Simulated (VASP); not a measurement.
A run of VASP 6.6.1 is set up as follows.

INCAR

```
PREC = Accurate
ENCUT = 520
EDIFF = 1E-6
ISMEAR = 1
SIGMA = 0.2
LREAL = False
LASPH = True
NELM = 100
ALGO = Normal
ISIF = 2
LWAVE = False
LCHARG = False
NBANDS = 18
```

File KPOINTS:

```
Automatic mesh
0
Gamma
  10 10 6
```

Contents of POSCAR:

```
Y
1.0
    3.5392700426      0.0000000000      0.0000000000
   -1.7696350213      3.0650977678      0.0000000000
    0.0000000000      0.0000000000      5.5248319794
Y
2
Direct
    0.3333333333      0.6666666667      0.2500000000
    0.6666666667      0.3333333333      0.7500000000
```

Potentials or basis: VASP PAW LDA potentials, release 64 (Y_sv).

Run with:

```sh
$ cat potpaw_LDA.64/Y_sv/POTCAR > POTCAR
$ mpirun -np 1 vasp_std > vasp.out
```

**Question.** Predict the band gap on the k mesh.

**Answer.** Zero (bands 11 and 12 overlap by 1.77 eV).

**Question.** What does it give for the pressure?

**Answer.** -0.2 GPa.

Stress tensor (GPa, compression positive):
```
-0.06  0.00  0.00
 0.00 -0.06  0.00
 0.00  0.00 -0.48
```

Timing: the LDA single point behind this (2 atoms in its input) took 1.7 min on one MPI rank of virtual AMD Turin. The host was shared with other jobs.
